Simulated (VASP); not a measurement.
# MoS2 in VASP: further runs

The runs below take MoS2 through single point, relaxation of the atoms, with PBE+D3(BJ).

All numbers are computed with VASP 6.6.1; they aren't measurements. Logs are shortened: lines on timing, memory, paths and dates and some standing lists are left out, and cuts for length are marked.

## 1. The cell of the first run

The cell holds a slab with vacuum, 3 atoms: a = 3.155 Å, b = 3.155 Å, c = 23.136 Å, α = 90.00°, β = 90.00°, γ = 120.00°.

## 2. Single point, PBE+D3(BJ)

File INCAR:

```
ALGO = Normal
DIPOL = 0.5 0.5 0.500
EDIFF = 1E-6
ENCUT = 520
GGA = PE
IDIPOL = 3
ISIF = 2
ISMEAR = 0
IVDW = 12
LASPH = True
LCHARG = False
LDIPOL = True
LREAL = False
LWAVE = False
NBANDS = 20
NELM = 100
PREC = Accurate
SIGMA = 0.05
```

File KPOINTS:

```
k-points
0
Gamma
  9 9 1
```

File POSCAR:

```
MoS2
1.0
    3.1546236326     -0.0000000029      0.0000000000
   -1.5773118138      2.7319842066      0.0000000000
    0.0000000000      0.0000000000     23.1355213657
S Mo
2 1
Direct
    0.6666666667      0.3333333333      0.4322357747
    0.6666666667      0.3333333333      0.5677642253
    0.3333333333      0.6666666667      0.4999991833
```

Potentials or basis: VASP PAW PBE potentials, release 64 (S, Mo_sv).

Command:

```sh
$ cat potpaw_PBE.64/S/POTCAR potpaw_PBE.64/Mo_sv/POTCAR > POTCAR
$ mpirun -np 1 vasp_std > vasp.out
```

OUTCAR:

```text
EDIFF = 1E-6
   ENCUT = 520
   GGA = PE
   ISIF = 2
   ISMEAR = 0
   IVDW = 12
   LASPH = True
   LREAL = False
   NELM = 100
   PREC = Accurate
 IVDW          = 12

 ion  position               nearest neighbor table
   1  0.667  0.333  0.432-   3 2.40   3 2.40   3 2.40
   2  0.667  0.333  0.568-   3 2.40   3 2.40   3 2.40
   3  0.333  0.667  0.500-   1 2.40   1 2.40   1 2.40   2 2.40   2 2.40   2 2.40

  LATTYP: Found a hexagonal cell.
 ALAT       =     3.1546236326
 C/A-ratio  =     7.3338451936

  Lattice vectors:

 A1 = (   3.1546236326,  -0.0000000029,   0.0000000000)
 A2 = (  -1.5773118138,   2.7319842066,   0.0000000000)
 A3 = (   0.0000000000,   0.0000000000,  23.1355213657)

Analysis of symmetry for initial positions (statically):
=====================================================================
 Subroutine PRICEL returns:
 Original cell was already a primitive cell.

 Routine SETGRP: Setting up the symmetry group for a
 hexagonal supercell.

 Subroutine GETGRP returns: Found 12 space group operations
 (whereof 12 operations were pure point group operations)
 out of a pool of 24 trial point group operations.

The static configuration has the point symmetry D_3h.

Analysis of symmetry for dynamics (positions and initial velocities):
=====================================================================
 Subroutine PRICEL returns:
 Original cell was already a primitive cell.

 Routine SETGRP: Setting up the symmetry group for a
 hexagonal supercell.

 Subroutine GETGRP returns: Found 12 space group operations
 (whereof 12 operations were pure point group operations)
 out of a pool of 24 trial point group operations.

The dynamic configuration has the point symmetry D_3h.

 Subroutine INISYM returns: Found 12 space group operations
 (whereof 12 operations are pure point group operations),
 and found     1 'primitive' translations

----------------------------------------------------------------------------------------

                                     Primitive cell

  volume of cell :     199.3908

  direct lattice vectors                    reciprocal lattice vectors
     3.154623633 -0.000000003  0.000000000     0.316995026  0.183017163  0.000000000
    -1.577311814  2.731984207  0.000000000     0.000000000  0.366034327  0.000000000
     0.000000000  0.000000000 23.135521366     0.000000000  0.000000000  0.043223577

  length of vectors
     3.154623633  3.154623633 23.135521366     0.366034327  0.366034327  0.043223577

  position of ions in fractional coordinates (direct lattice)
[... 74 lines left out ...]
   ISIF   =      2    stress and relaxation
   ISYM   =      2    0-nonsym 1-usesym 2-fastsym
   POTIM  = 0.5000    time-step for ionic-motion
   TEBEG  =    0.0;   TEEND  =   0.0 temperature during run
   PSTRESS=    0.0 pullay stress
   NELECT =      26.0000    total number of electrons
   NUPDOWN=      -1.0000    fix difference up-down
   EMIN   =  10.00;   EMAX   =-10.00  energy-range for DOS
   EFERMI =   0.00;   METHOD = LEGACY
   ISMEAR =     0;   SIGMA  =   0.05  broadening in eV -4-tet -1-fermi 0-gaus
   EFERMI_NEDOS =   21; number of points for ismear=-14 and -15
   IALGO  =     38    algorithm
   IMIX   =      4    mixing-type and parameters
     AMIX     =   0.40;   BMIX     =  1.00
     AMIX_MAG =   1.60;   BMIX_MAG =  1.00
  volume/ion in A,a.u.               =      66.46       448.52
  Fermi-wavevector in a.u.,A,eV,Ry     =   0.830165  1.568784  9.376774  0.689173
  Thomas-Fermi vector in A             =   1.942836
   LORBIT       =      0    0 simple, 1 ext, 2 COOP (PROOUT), +10 PAW based schemes
   GGA     = PE    functional components
   LHFCALC =     F    Hartree Fock is set to
   AEXX    =    0.0000 exact exchange contribution
   IVDW    =    12    specifies the selected vdW correction
   LEPSILON=     F    determine dielectric tensor
   LRPA    =     F    only Hartree local field effects (RPA)
 non-spin polarized calculation
 Gauss-broadening in eV      SIGMA  =   0.05
  energy-cutoff  :      520.00
  volume of cell :      199.39
 maximum number of plane-waves:      5396
 NGX is ok and might be reduce to    24

 number of electron      25.9999998 magnetization

 dipolmoment           0.000000      0.000000      0.000218 electrons x Angstroem

 Free energy of the ion-electron system (eV)
  ---------------------------------------------------
  ext. energy  EPLUGINS =         0.00000000
  ---------------------------------------------------
  free energy    TOTEN  =       -21.84424259 eV

  energy without entropy =      -21.84424259  energy(sigma->0) =      -21.84424259

 E-fermi :  -2.1640     XC(G=0):  -3.3481

 val. band max:       -2.4761338559   @ k =   0.3333   0.3333   0.0000
 cond. band min:      -0.6964960274   @ k =   0.3333   0.3333   0.0000
 fundamental gap:      1.7796378284
 Fermi energy:        -2.1639835084

 k-point     1 :       0.0000    0.0000    0.0000
  band No.  band energies     occupation
      1     -63.3123      2.00000
      2     -37.4715      2.00000
      3     -37.2339      2.00000
      4     -37.2339      2.00000
      5     -16.6343      2.00000
      6     -15.3337      2.00000
[... 265 lines left out ...]
     19       5.1482      0.00000
     20       7.1689      0.00000

------------------------ aborting loop because EDIFF is reached ----------------------------------------

 vacuum level on the upper side and lower side of the slab       (xc-potential included)        -0.014        -0.017

 Edisp (eV)   -0.95745

 E8    (eV) :    -0.4142

  FORCE on cell =-STRESS in cart. coord.  units (eV):
  Direction    XX          YY          ZZ          XY          YZ          ZX
  --------------------------------------------------------------------------------------
  -------------------------------------------------------------------------------------
  Total      -0.06691    -0.06691    -0.09487     0.00000     0.00000    -0.00000
  in kB      -0.53766    -0.53766    -0.76233     0.00000     0.00000    -0.00000
  external pressure =       -0.61 kB  Pullay stress =        0.00 kB

 VOLUME and BASIS-vectors are now :
 -----------------------------------------------------------------------------
  energy-cutoff  :      520.00
  volume of cell :      199.39
      direct lattice vectors                 reciprocal lattice vectors
     3.154623633 -0.000000003  0.000000000     0.316995026  0.183017163  0.000000000
    -1.577311814  2.731984207  0.000000000     0.000000000  0.366034327  0.000000000
     0.000000000  0.000000000 23.135521366     0.000000000  0.000000000  0.043223577

 POSITION                                       TOTAL-FORCE (eV/Angst)
 -----------------------------------------------------------------------------------
      1.57731      0.91066     10.00000         0.000000     -0.000000      0.021882
      1.57731      0.91066     13.13552        -0.000000      0.000000     -0.021882
      0.00000      1.82132     11.56774         0.000000      0.000000      0.000000
 -----------------------------------------------------------------------------------
    total drift:                                0.000000     -0.000000      0.063244

  FREE ENERGIE OF THE ION-ELECTRON SYSTEM (eV)
  ---------------------------------------------------
  free  energy   TOTEN  =       -22.8016957703 eV

  energy  without entropy=      -22.8016957703  energy(sigma->0) =      -22.80169577

 vacuum level on the upper side and lower side of the slab         3.343         3.339
```

stdout:

```text
POSCAR found type information on POSCAR S Mo
 POSCAR found :  2 types and       3 ions
 scaLAPACK will be used
 LDA part: xc-table for (Slater+PW92), standard interpolation
 POSCAR, INCAR and KPOINTS ok, starting setup
 FFT: planning ... GRIDC
 FFT: planning ... GRID_SOFT
 FFT: planning ... GRID
 WAVECAR not read
 entering main loop
```

Wall time 44 s (1 thread of AMD EPYC 9R45 (Zen 5), shared host); peak memory 0.3 GiB.

What came out:

- Free energy: -22.8017 eV
- Largest force: 0.022 eV/Å
- Band gap on the k mesh: 1.78 eV
- Dispersion energy per atom: -0.319 eV

Forces on the atoms (eV/Å):
```
S    0.000  0.000  0.022
S    0.000  0.000 -0.022
Mo   0.000  0.000  0.000
```

Levels at points of the mesh, in eV from the valence-band top:
| k point | band 10 | band 11 | band 12 | band 13 | band 14 | band 15 | band 16 | band 17 |
| --- | --- | --- | --- | --- | --- | --- | --- | --- |
| (0.00, 0.00, 0.00) | -1.86 | -1.45 | -1.45 | -0.09 | 2.84 | 2.84 | 3.07 | 3.07 |

## 3. Single point, PBE+D3(BJ), collinear spin

File INCAR:

```
SYSTEM = MoS2
ALGO = Normal ; DIPOL = 0.5 0.5 0.500
EDIFF = 1E-7 ; ENCUT = 520
GGA = PE ; IDIPOL = 3
ISIF = 2 ; ISMEAR = 0
ISPIN = 2 ; IVDW = 12
LASPH = .TRUE. ; LCHARG = .FALSE.
LDIPOL = .TRUE. ; LMAXMIX = 4
LORBIT = 11 ; LREAL = .FALSE.
LWAVE = .FALSE. ; MAGMOM = 0 0 1
NBANDS = 24 ; NELM = 150
PREC = Accurate ; SIGMA = 0.05
```

File KPOINTS:

```
k-points
0
G
  12 12 1
  0 0 0
```

File POSCAR:

```
MoS2
1.0
    3.1546236326     -0.0000000029      0.0000000000
   -1.5773118138      2.7319842066      0.0000000000
    0.0000000000      0.0000000000     23.1030829808
S Mo
2 1
Direct
    0.6666666667      0.3333333333      0.4321369128
    0.6666666667      0.3333333333      0.5678556551
    0.3333333333      0.6666666667      0.4999954661
```

Potentials or basis: VASP PAW PBE potentials, release 64 (S, Mo_sv).

Command:

```sh
$ cat potpaw_PBE.64/S/POTCAR potpaw_PBE.64/Mo_sv/POTCAR > POTCAR
$ mpirun -np 1 vasp_std > vasp.out
```

OUTCAR:

```text
SYSTEM = MoS2
   EDIFF = 1E-7
   ENCUT = 520
   GGA = PE
   ISIF = 2
   ISMEAR = 0
   ISPIN = 2
   IVDW = 12
   LASPH = .TRUE.
   LORBIT = 11
   LREAL = .FALSE.
   NELM = 150
   PREC = Accurate
 IVDW          = 12

 ion  position               nearest neighbor table
   1  0.667  0.333  0.432-   3 2.40   3 2.40   3 2.40
   2  0.667  0.333  0.568-   3 2.40   3 2.40   3 2.40
   3  0.333  0.667  0.500-   1 2.40   1 2.40   1 2.40   2 2.40   2 2.40   2 2.40

  LATTYP: Found a hexagonal cell.
 ALAT       =     3.1546236326
 C/A-ratio  =     7.3235623870

  Lattice vectors:

 A1 = (   3.1546236326,  -0.0000000029,   0.0000000000)
 A2 = (  -1.5773118138,   2.7319842066,   0.0000000000)
 A3 = (   0.0000000000,   0.0000000000,  23.1030829808)

Analysis of symmetry for initial positions (statically):
=====================================================================
 Subroutine PRICEL returns:
 Original cell was already a primitive cell.

 Routine SETGRP: Setting up the symmetry group for a
 hexagonal supercell.

 Subroutine GETGRP returns: Found 12 space group operations
 (whereof  6 operations were pure point group operations)
 out of a pool of 24 trial point group operations.

The static configuration has the point symmetry C_3v.
 The point group associated with its full space group is D_3h.

Analysis of symmetry for dynamics (positions and initial velocities):
=====================================================================
 Subroutine PRICEL returns:
 Original cell was already a primitive cell.

 Routine SETGRP: Setting up the symmetry group for a
 hexagonal supercell.

 Subroutine GETGRP returns: Found 12 space group operations
 (whereof  6 operations were pure point group operations)
 out of a pool of 24 trial point group operations.

The dynamic configuration has the point symmetry C_3v.
 The point group associated with its full space group is D_3h.

Analysis of structural, dynamic, and magnetic symmetry:
=====================================================================
 Subroutine PRICEL returns:
 Original cell was already a primitive cell.

 Routine SETGRP: Setting up the symmetry group for a
 hexagonal supercell.

 Subroutine GETGRP returns: Found 12 space group operations
 (whereof  6 operations were pure point group operations)
 out of a pool of 24 trial point group operations.

The overall configuration has the point symmetry C_3v.
 The point group associated with its full space group is D_3h.

 Subroutine INISYM returns: Found 12 space group operations
 (whereof  6 operations are pure point group operations),
 and found     1 'primitive' translations

----------------------------------------------------------------------------------------

                                     Primitive cell

  volume of cell :     199.1112

  direct lattice vectors                    reciprocal lattice vectors
     3.154623633 -0.000000003  0.000000000     0.316995026  0.183017163  0.000000000
    -1.577311814  2.731984207  0.000000000     0.000000000  0.366034327  0.000000000
     0.000000000  0.000000000 23.103082981     0.000000000  0.000000000  0.043284266

  length of vectors
     3.154623633  3.154623633 23.103082981     0.366034327  0.366034327  0.043284266

  position of ions in fractional coordinates (direct lattice)
     0.666666667  0.333333333  0.432136913
     0.666666667  0.333333333  0.567855655
     0.333333333  0.666666667  0.499995466

[... 76 lines left out ...]
   NFREE  =      0    steps in history (QN), initial steepest desc. (CG)
   ISIF   =      2    stress and relaxation
   ISYM   =      2    0-nonsym 1-usesym 2-fastsym
   POTIM  = 0.5000    time-step for ionic-motion
   TEBEG  =    0.0;   TEEND  =   0.0 temperature during run
   PSTRESS=    0.0 pullay stress
   NELECT =      26.0000    total number of electrons
   NUPDOWN=      -1.0000    fix difference up-down
   EMIN   =  10.00;   EMAX   =-10.00  energy-range for DOS
   EFERMI =   0.00;   METHOD = LEGACY
   ISMEAR =     0;   SIGMA  =   0.05  broadening in eV -4-tet -1-fermi 0-gaus
   EFERMI_NEDOS =   21; number of points for ismear=-14 and -15
   IALGO  =     38    algorithm
   IMIX   =      4    mixing-type and parameters
     AMIX     =   0.40;   BMIX     =  1.00
     AMIX_MAG =   1.60;   BMIX_MAG =  1.00
  volume/ion in A,a.u.               =      66.37       447.89
  Fermi-wavevector in a.u.,A,eV,Ry     =   0.830553  1.569518  9.385549  0.689818
  Thomas-Fermi vector in A             =   1.943290
   LORBIT       =     11    0 simple, 1 ext, 2 COOP (PROOUT), +10 PAW based schemes
   GGA     = PE    functional components
   LHFCALC =     F    Hartree Fock is set to
   AEXX    =    0.0000 exact exchange contribution
   IVDW    =    12    specifies the selected vdW correction
   LEPSILON=     F    determine dielectric tensor
   LRPA    =     F    only Hartree local field effects (RPA)
 spin polarized calculation
 Gauss-broadening in eV      SIGMA  =   0.05
  energy-cutoff  :      520.00
  volume of cell :      199.11
 maximum number of plane-waves:      5398
 NGX is ok and might be reduce to    24

 dipolmoment           0.000000      0.000000      0.000000 electrons x Angstroem

 number of electron      25.9999999 magnetization       0.0000051

 dipolmoment           0.000000      0.000000     -0.000258 electrons x Angstroem

 Free energy of the ion-electron system (eV)
  ---------------------------------------------------
  ext. energy  EPLUGINS =         0.00000000
  ---------------------------------------------------
  free energy    TOTEN  =       -21.84431642 eV

  energy without entropy =      -21.84431642  energy(sigma->0) =      -21.84431642

 E-fermi :  -2.1504     XC(G=0):  -3.3357

 val. band max:       -2.4712824232   @ k =   0.3333   0.3333   0.0000
 cond. band min:      -0.6915486293   @ k =   0.3333   0.3333   0.0000
 fundamental gap:      1.7797337939
 Fermi energy:        -2.1504142390

 spin component 1

 k-point     1 :       0.0000    0.0000    0.0000
  band No.  band energies     occupation
      1     -63.3074      1.00000
      2     -37.4665      1.00000
      3     -37.2290      1.00000
      4     -37.2290      1.00000
      5     -16.6294      1.00000
      6     -15.3287      1.00000
[... 502 lines left out ...]
     23       9.2876      0.00000
     24       9.3315      0.00000
 Fermi energy:        -2.1504142390

 spin component 2

 k-point     1 :       0.0000    0.0000    0.0000
  band No.  band energies     occupation
      1     -63.3074      1.00000
      2     -37.4665      1.00000
      3     -37.2290      1.00000
      4     -37.2290      1.00000
      5     -16.6294      1.00000
      6     -15.3287      1.00000
[... 502 lines left out ...]
     23       9.2897      0.00000
     24       9.3328      0.00000

------------------------ aborting loop because EDIFF is reached ----------------------------------------

 vacuum level on the upper side and lower side of the slab       (xc-potential included)        -0.004         0.001

 Edisp (eV)   -0.95746

 E8    (eV) :    -0.4142

  FORCE on cell =-STRESS in cart. coord.  units (eV):
  Direction    XX          YY          ZZ          XY          YZ          ZX
  --------------------------------------------------------------------------------------
  -------------------------------------------------------------------------------------
  Total      -0.06669    -0.06669    -0.09552     0.00000    -0.00000     0.00000
  in kB      -0.53663    -0.53663    -0.76859     0.00000    -0.00000     0.00000
  external pressure =       -0.61 kB  Pullay stress =        0.00 kB

 VOLUME and BASIS-vectors are now :
 -----------------------------------------------------------------------------
  energy-cutoff  :      520.00
  volume of cell :      199.11
      direct lattice vectors                 reciprocal lattice vectors
     3.154623633 -0.000000003  0.000000000     0.316995026  0.183017163  0.000000000
    -1.577311814  2.731984207  0.000000000     0.000000000  0.366034327  0.000000000
     0.000000000  0.000000000 23.103082981     0.000000000  0.000000000  0.043284266

 POSITION                                       TOTAL-FORCE (eV/Angst)
 -----------------------------------------------------------------------------------
      1.57731      0.91066      9.98369        -0.000000      0.000000      0.022105
      1.57731      0.91066     13.11922        -0.000000      0.000000     -0.022105
      0.00000      1.82132     11.55144         0.000000     -0.000000      0.000000
 -----------------------------------------------------------------------------------
    total drift:                                0.000000     -0.000000     -0.038226

  FREE ENERGIE OF THE ION-ELECTRON SYSTEM (eV)
  ---------------------------------------------------
  free  energy   TOTEN  =       -22.8017736267 eV

  energy  without entropy=      -22.8017736267  energy(sigma->0) =      -22.80177363

 vacuum level on the upper side and lower side of the slab         3.416         3.421

 total charge

# of ion       s       p       d       tot
------------------------------------------
    1        1.363   2.343   0.000   3.706
    2        1.363   2.343   0.000   3.706
    3        2.292   6.223   3.953  12.469
--------------------------------------------------
tot          5.019  10.909   3.953  19.882

 magnetization (x)

# of ion       s       p       d       tot
------------------------------------------
    1       -0.000  -0.000   0.000  -0.000
    2       -0.000  -0.000   0.000  -0.000
    3       -0.000  -0.000  -0.000  -0.000
--------------------------------------------------
tot         -0.000  -0.000  -0.000  -0.000
```

OSZICAR:

```text
N       E                     dE             d eps       ncg     rms          rms(c)
DAV:   1     0.139414271765E+03    0.13941E+03   -0.12932E+04  2392   0.825E+02
DAV:   2    -0.125150184751E+02   -0.15193E+03   -0.14692E+03  2496   0.197E+02
DAV:   3    -0.229948094616E+02   -0.10480E+02   -0.10344E+02  2336   0.443E+01
[... 23 lines left out ...]
DAV:  27    -0.218443159160E+02   -0.80322E-06   -0.90332E-09  1616   0.314E-04    0.884E-05
DAV:  28    -0.218443161302E+02   -0.21420E-06   -0.25737E-09  1584   0.168E-04    0.753E-05
DAV:  29    -0.218443162386E+02   -0.10846E-06   -0.10340E-09  1344   0.141E-04    0.190E-05
DAV:  30    -0.218443163713E+02   -0.13270E-06   -0.46689E-10  1368   0.110E-04    0.200E-05
DAV:  31    -0.218443164241E+02   -0.52779E-07   -0.15442E-10  1480   0.790E-05
   1 F= -.22801774E+02 E0= -.22801774E+02  d E =-.510139E-21  mag=     0.0000
```

stdout:

```text
POSCAR found type information on POSCAR S Mo
 POSCAR found :  2 types and       3 ions
 scaLAPACK will be used
 LDA part: xc-table for (Slater+PW92), standard interpolation
 POSCAR, INCAR and KPOINTS ok, starting setup
 FFT: planning ... GRIDC
 FFT: planning ... GRID_SOFT
 FFT: planning ... GRID
 WAVECAR not read
 entering main loop
```

Run time: 3.1 min. Hardware: 1 thread of AMD EPYC 9R45 (Zen 5), shared host; peak memory 0.44 GiB.

Results:

| Item | Value |
| --- | --- |
| Free energy | -22.8018 eV |
| Largest force | 0.022 eV/Å |
| Band gap on the k mesh | 1.78 eV |
| Net moment | 0.00 μB per cell |
| Valence electrons inside the program's atomic spheres | S 3.71; Mo 12.47 |
| Dispersion energy per atom | -0.319 eV |

Forces on the atoms (eV/Å):
```
S    0.000  0.000  0.022
S    0.000  0.000 -0.022
Mo   0.000  0.000  0.000
```

[end of part 1 of 2]
